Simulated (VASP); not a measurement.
# NaNb (Pm-3m) in VASP: single point with PBE

Aim: the single point of NaNb with PBE.

All numbers are computed with VASP 6.6.1; they aren't measurements. Logs are shortened: lines on timing, memory, paths and dates and some standing lists are left out, and cuts for length are marked.

### Step 1. The cell of the first run

Symmetry: Pm-3m, No. 221, cubic system. The conventional cell has a = 3.438 Å, b = 3.438 Å, c = 3.438 Å, α = 90.00°, β = 90.00°, γ = 90.00°. Na (site symmetry m-3m) has 8 Nb at 2.98 Å and 6 Na at 3.44 Å within 3.9 Å. Nb (site symmetry m-3m) has 8 Na at 2.98 Å and 6 Nb at 3.44 Å within 3.9 Å.

The cell was generated, and may not be a known phase.

### Step 2. Single point, PBE, collinear spin

The input, INCAR:

```
SYSTEM = NaNb
PREC = Accurate
ENCUT = 500
EDIFF = 1E-6
ISMEAR = 0
SIGMA = 0.1
LREAL = .False.
LASPH = .True.
NELM = 200
ALGO = Normal
ISIF = 2
LWAVE = .False.
LCHARG = .True.
ISPIN = 2
MAGMOM = 0 1
LORBIT = 11
LMAXMIX = 4
GGA = PE
LELF = .True.
LVHAR = .True.
NBANDS = 21
GGA_COMPAT = .False.
```

The input, KPOINTS:

```
regular mesh
0
Gamma
  6 6 6
  0 0 0
```

The input, POSCAR:

```
NaNb
1.0
    3.4377989657      0.0000000000      0.0000000000
    0.0000000000      3.4377989657      0.0000000000
    0.0000000000      0.0000000000      3.4377989657
Na Nb
1 1
Direct
    0.5000000000      0.5000000000      0.5000000000
    0.0000000000      0.0000000000      0.0000000000
```

Potentials or basis: VASP PAW PBE potentials, release 64 (Na_pv, Nb_sv).

Started as:

```
$ cat potpaw_PBE.64/Na_pv/POTCAR potpaw_PBE.64/Nb_sv/POTCAR > POTCAR
$ mpirun -np 1 vasp_std > vasp.out
```

OUTCAR:

```text
SYSTEM = NaNb
   PREC = Accurate
   ENCUT = 500
   EDIFF = 1E-6
   ISMEAR = 0
   LREAL = .False.
   LASPH = .True.
   NELM = 200
   ISIF = 2
   ISPIN = 2
   LORBIT = 11
   GGA = PE

 ion  position               nearest neighbor table
   1  0.500  0.500  0.500-
   2  0.000  0.000  0.000-

  LATTYP: Found a simple cubic cell.
 ALAT       =     3.4377989657

  Lattice vectors:

 A1 = (   3.4377989657,   0.0000000000,   0.0000000000)
 A2 = (   0.0000000000,   3.4377989657,   0.0000000000)
 A3 = (   0.0000000000,   0.0000000000,   3.4377989657)

Analysis of symmetry for initial positions (statically):
=====================================================================
 Subroutine PRICEL returns:
 Original cell was already a primitive cell.

 Routine SETGRP: Setting up the symmetry group for a
 simple cubic supercell.

 Subroutine GETGRP returns: Found 48 space group operations
 (whereof 48 operations were pure point group operations)
 out of a pool of 48 trial point group operations.

The static configuration has the point symmetry O_h .

Analysis of symmetry for dynamics (positions and initial velocities):
=====================================================================
 Subroutine PRICEL returns:
 Original cell was already a primitive cell.

 Routine SETGRP: Setting up the symmetry group for a
 simple cubic supercell.

 Subroutine GETGRP returns: Found 48 space group operations
 (whereof 48 operations were pure point group operations)
 out of a pool of 48 trial point group operations.

The dynamic configuration has the point symmetry O_h .

Analysis of structural, dynamic, and magnetic symmetry:
=====================================================================
 Subroutine PRICEL returns:
 Original cell was already a primitive cell.

 Routine SETGRP: Setting up the symmetry group for a
 simple cubic supercell.

 Subroutine GETGRP returns: Found 48 space group operations
 (whereof 48 operations were pure point group operations)
 out of a pool of 48 trial point group operations.

The overall configuration has the point symmetry O_h .

 Subroutine INISYM returns: Found 48 space group operations
 (whereof 48 operations are pure point group operations),
 and found     1 'primitive' translations

----------------------------------------------------------------------------------------

                                     Primitive cell

  volume of cell :      40.6295

  direct lattice vectors                    reciprocal lattice vectors
     3.437798966  0.000000000  0.000000000     0.290883792  0.000000000  0.000000000
     0.000000000  3.437798966  0.000000000     0.000000000  0.290883792  0.000000000
     0.000000000  0.000000000  3.437798966     0.000000000  0.000000000  0.290883792

  length of vectors
     3.437798966  3.437798966  3.437798966     0.290883792  0.290883792  0.290883792

  position of ions in fractional coordinates (direct lattice)
     0.500000000  0.500000000  0.500000000
     0.000000000  0.000000000  0.000000000

  ion indices of the primitive-cell ions
   primitive index   ion index
                 1           1
                 2           2

----------------------------------------------------------------------------------------

 KPOINTS: regular mesh

Automatic generation of k-mesh.
 Grid dimensions read from file:
 generate k-points for:    6    6    6

 Generating k-lattice:

  Cartesian coordinates                     Fractional coordinates (reciprocal lattice)
     0.048480632  0.000000000  0.000000000     0.166666667  0.000000000  0.000000000
     0.000000000  0.048480632  0.000000000     0.000000000  0.166666667  0.000000000
     0.000000000  0.000000000  0.048480632     0.000000000  0.000000000  0.166666667

  Length of vectors
     0.048480632  0.048480632  0.048480632

  Shift w.r.t. Gamma in fractional coordinates (k-lattice)
     0.000000000  0.000000000  0.000000000

 Subroutine IBZKPT returns following result:
 ===========================================

 Found     20 irreducible k-points:

 Following reciprocal coordinates:
            Coordinates               Weight
  0.000000  0.000000  0.000000      1.000000
  0.166667  0.000000  0.000000      6.000000
  0.333333  0.000000  0.000000      6.000000
  0.500000  0.000000  0.000000      3.000000
  0.166667  0.166667  0.000000     12.000000
  0.333333  0.166667  0.000000     24.000000
[... 12 lines left out ...]
  0.500000  0.500000  0.333333      6.000000
  0.500000  0.500000  0.500000      1.000000
   k-points           NKPTS =     20   k-points in BZ     NKDIM =     20   number of bands    NBANDS=     21
   number of dos      NEDOS =    301   number of ions     NIONS =      2
   total plane-waves  NPLWV =  21952
   dimension x,y,z NGX =    28 NGY =   28 NGZ =   28
   dimension x,y,z NGXF=    56 NGYF=   56 NGZF=   56
   ions per type =               1   1
   NGX,Y,Z   is equivalent  to a cutoff of  13.54, 13.54, 13.54 a.u.
   NGXF,Y,Z  is equivalent  to a cutoff of  27.08, 27.08, 27.08 a.u.
 SYSTEM =  NaNb
   PREC   = accura    normal or accurate (medium, high low for compatibility)
   ISTART =      0    job   : 0-new  1-cont  2-samecut
   ICHARG =      2    charge: 1-file 2-atom 10-const
   ISPIN  =      2    spin polarized calculation?
   LNONCOLLINEAR =      F non collinear calculations
   LSORBIT =      F    spin-orbit coupling
   LASPH  =      T    aspherical Exc in radial PAW
   ENCUT  =  500.0 eV  36.75 Ry    6.06 a.u.   6.27  6.27  6.27*2*pi/ulx,y,z
   NELM   =    200;   NELMIN=  2; NELMDL= -5     # of ELM steps
   EDIFF  = 0.1E-05   stopping-criterion for ELM
   LREAL  =      F    real-space projection
   EDIFFG = 0.1E-04   stopping-criterion for IOM
   NSW    =      0    number of steps for IOM
   IBRION =     -1    ionic relax: 0-MD 1-quasi-New 2-CG
   NFREE  =      0    steps in history (QN), initial steepest desc. (CG)
   ISIF   =      2    stress and relaxation
   ISYM   =      2    0-nonsym 1-usesym 2-fastsym
   POTIM  = 0.5000    time-step for ionic-motion
   TEBEG  =    0.0;   TEEND  =   0.0 temperature during run
   PSTRESS=    0.0 pullay stress
   NELECT =      20.0000    total number of electrons
   NUPDOWN=      -1.0000    fix difference up-down
   EMIN   =  10.00;   EMAX   =-10.00  energy-range for DOS
   EFERMI =   0.00;   METHOD = LEGACY
   ISMEAR =     0;   SIGMA  =   0.10  broadening in eV -4-tet -1-fermi 0-gaus
   EFERMI_NEDOS =   21; number of points for ismear=-14 and -15
   IALGO  =     38    algorithm
   IMIX   =      4    mixing-type and parameters
     AMIX     =   0.40;   BMIX     =  1.00
     AMIX_MAG =   1.60;   BMIX_MAG =  1.00
  volume/ion in A,a.u.               =      20.31       137.09
  Fermi-wavevector in a.u.,A,eV,Ry     =   1.292620  2.442698 22.733534  1.670868
  Thomas-Fermi vector in A             =   2.424317
   LORBIT       =     11    0 simple, 1 ext, 2 COOP (PROOUT), +10 PAW based schemes
   GGA     = PE    functional components
   LHFCALC =     F    Hartree Fock is set to
   AEXX    =    0.0000 exact exchange contribution
   IVDW    =     0    specifies the selected vdW correction
   LEPSILON=     F    determine dielectric tensor
   LRPA    =     F    only Hartree local field effects (RPA)
 spin polarized calculation
 Gauss-broadening in eV      SIGMA  =   0.10
  energy-cutoff  :      500.00
  volume of cell :       40.63
 maximum number of plane-waves:      1064
 NGX is ok and might be reduce to    28

 number of electron      20.0000011 magnetization      -0.0016084

 number of electron      20.0000011 magnetization       0.0008572

 Free energy of the ion-electron system (eV)
  ---------------------------------------------------
  ext. energy  EPLUGINS =         0.00000000
  ---------------------------------------------------
  free energy    TOTEN  =        -8.46224825 eV

  energy without entropy =       -8.45306451  energy(sigma->0) =       -8.45765638

 E-fermi :   5.8289     XC(G=0): -10.2510

 val. band max:        5.7296539577   @ k =   0.5000   0.1667   0.1667
 cond. band min:       5.8523706108   @ k =   0.5000   0.3333   0.1667
 fundamental gap:      0.1227166531
 Fermi energy:         5.8289053194

 spin component 1

 k-point     1 :       0.0000    0.0000    0.0000
  band No.  band energies     occupation
      1     -49.3972      1.00000
      2     -25.3504      1.00000
      3     -25.3504      1.00000
      4     -25.3504      1.00000
      5     -17.1805      1.00000
      6     -17.1805      1.00000
[... 13 lines left out ...]
     20      21.8343      0.00000
     21      21.8343      0.00000

 k-point     2 :       0.1667    0.0000    0.0000
  band No.  band energies     occupation
      1     -49.3946      1.00000
      2     -25.3897      1.00000
      3     -25.3466      1.00000
      4     -25.3466      1.00000
      5     -17.1973      1.00000
      6     -17.1808      1.00000
[... 13 lines left out ...]
     20      21.8417      0.00000
     21      22.5994      0.00000

 k-point     3 :       0.3333    0.0000    0.0000
  band No.  band energies     occupation
      1     -49.3894      1.00000
      2     -25.4675      1.00000
      3     -25.3390      1.00000
      4     -25.3390      1.00000
      5     -17.2307      1.00000
      6     -17.1815      1.00000
[... 13 lines left out ...]
     20      21.4355      0.00000
     21      21.9359      0.00000
[... 361 lines left out ...]
 k-point    19 :       0.5000    0.5000    0.3333
  band No.  band energies     occupation
      1     -49.3687      1.00000
      2     -25.4777      1.00000
      3     -25.4777      1.00000
      4     -25.4353      1.00000
      5     -17.2321      1.00000
      6     -17.2321      1.00000
[... 13 lines left out ...]
     20      16.5975      0.00000
     21      26.2464      0.00000

 k-point    20 :       0.5000    0.5000    0.5000
  band No.  band energies     occupation
      1     -49.3661      1.00000
      2     -25.4726      1.00000
      3     -25.4726      1.00000
      4     -25.4726      1.00000
      5     -17.2340      1.00000
      6     -17.2340      1.00000
[... 13 lines left out ...]
     20      16.0938      0.00000
     21      28.1608      0.00000
 Fermi energy:         5.8289053194

 spin component 2

 k-point     1 :       0.0000    0.0000    0.0000
  band No.  band energies     occupation
      1     -49.3966      1.00000
      2     -25.3500      1.00000
      3     -25.3500      1.00000
      4     -25.3500      1.00000
      5     -17.1804      1.00000
      6     -17.1804      1.00000
[... 13 lines left out ...]
     20      21.8349      0.00000
     21      21.8349      0.00000

 k-point     2 :       0.1667    0.0000    0.0000
  band No.  band energies     occupation
      1     -49.3940      1.00000
      2     -25.3893      1.00000
      3     -25.3462      1.00000
      4     -25.3462      1.00000
      5     -17.1972      1.00000
      6     -17.1807      1.00000
[... 13 lines left out ...]
     20      21.8422      0.00000
     21      22.5990      0.00000

 k-point     3 :       0.3333    0.0000    0.0000
  band No.  band energies     occupation
      1     -49.3888      1.00000
      2     -25.4671      1.00000
      3     -25.3386      1.00000
      4     -25.3386      1.00000
      5     -17.2305      1.00000
      6     -17.1813      1.00000
[... 13 lines left out ...]
     20      21.4357      0.00000
     21      21.9362      0.00000
[... 361 lines left out ...]
 k-point    19 :       0.5000    0.5000    0.3333
  band No.  band energies     occupation
      1     -49.3680      1.00000
      2     -25.4773      1.00000
      3     -25.4773      1.00000
      4     -25.4348      1.00000
      5     -17.2320      1.00000
      6     -17.2320      1.00000
[... 13 lines left out ...]
     20      16.5976      0.00000
     21      26.2469      0.00000

 k-point    20 :       0.5000    0.5000    0.5000
  band No.  band energies     occupation
      1     -49.3655      1.00000
      2     -25.4721      1.00000
      3     -25.4721      1.00000
      4     -25.4721      1.00000
      5     -17.2339      1.00000
      6     -17.2339      1.00000
[... 13 lines left out ...]
     20      16.0938      0.00000
     21      28.1614      0.00000

------------------------ aborting loop because EDIFF is reached ----------------------------------------

  FORCE on cell =-STRESS in cart. coord.  units (eV):
  Direction    XX          YY          ZZ          XY          YZ          ZX
  --------------------------------------------------------------------------------------
  -------------------------------------------------------------------------------------
  Total       -0.0016231     -0.0016231     -0.0016231     -0.0000000     -0.0000000      0.0000000
  in kB       -0.0640044     -0.0640044     -0.0640044     -0.0000000     -0.0000000      0.0000000
  external PRESSURE =      -0.0640044 kB  Pullay stress =       0.0000000 kB

 VOLUME and BASIS-vectors are now :
 -----------------------------------------------------------------------------
  energy-cutoff  :      500.00
  volume of cell :       40.63
      direct lattice vectors                 reciprocal lattice vectors
     3.437798966  0.000000000  0.000000000     0.290883792  0.000000000  0.000000000
     0.000000000  3.437798966  0.000000000     0.000000000  0.290883792  0.000000000
     0.000000000  0.000000000  3.437798966     0.000000000  0.000000000  0.290883792

 POSITION                                       TOTAL-FORCE (eV/Angst)
 -----------------------------------------------------------------------------------
      1.71890      1.71890      1.71890         0.000000      0.000000      0.000000
      0.00000      0.00000      0.00000         0.000000      0.000000      0.000000
 -----------------------------------------------------------------------------------
    total drift:                                0.000000      0.000000      0.000000

  FREE ENERGIE OF THE ION-ELECTRON SYSTEM (eV)
  ---------------------------------------------------
  free  energy   TOTEN  =        -8.4622482514 eV

  energy  without entropy=       -8.4530645057  energy(sigma->0) =       -8.45765638

 total charge

# of ion       s       p       d       tot
------------------------------------------
    1        0.169   6.035   0.000   6.204
    2        2.188   5.929   2.405  10.522
--------------------------------------------------
tot          2.357  11.964   2.405  16.726

 magnetization (x)

# of ion       s       p       d       tot
------------------------------------------
    1       -0.000   0.000   0.000  -0.000
    2        0.000   0.000   0.000   0.000
--------------------------------------------------
tot         -0.000   0.000   0.000   0.000
```

Run time: 20 s. Hardware: 1 thread of Intel Xeon 8481C, shared host; peak memory 0.18 GiB.

What came out:

* Free energy: -8.4622 eV
* Pressure: 0.0 GPa
* Band gap on the k mesh: zero (filled and empty bands overlap)
* Net moment: 0.00 μB per cell
* Valence electrons inside the program's atomic spheres: Na 6.20; Nb 10.52

Levels at points of the mesh, in eV from the Fermi level:
Spin up:
```csv
k point,band 7,band 8,band 9,band 10,band 11,band 12,band 13,band 14
"(0.00, 0.00, 0.00)",-23.01,-5.04,-1.59,-1.59,1.72,1.72,1.72,8.04
"(0.50, 0.00, 0.00)",-23.01,-2.77,-1.07,-0.93,0.52,0.52,1.88,3.46
"(0.50, 0.50, 0.00)",-23.00,-2.11,-1.37,0.64,0.64,1.61,1.61,2.74
"(0.50, 0.50, 0.50)",-23.06,-1.40,-1.40,-1.40,2.82,2.82,4.23,4.23
```
Spin down:
```
           k point  band 7  band 8  band 9  band 10  band 11  band 12  band 13  band 14
(0.00, 0.00, 0.00)  -23.01   -5.04   -1.59    -1.59     1.72     1.72     1.72     8.04
(0.50, 0.00, 0.00)  -23.01   -2.77   -1.07    -0.93     0.52     0.52     1.88     3.46
(0.50, 0.50, 0.00)  -23.00   -2.11   -1.37     0.64     0.64     1.61     1.61     2.74
(0.50, 0.50, 0.50)  -23.06   -1.40   -1.40    -1.40     2.82     2.82     4.23     4.23
```

The gap in the log of VASP goes by the Fermi energy; the results here count the filled bands.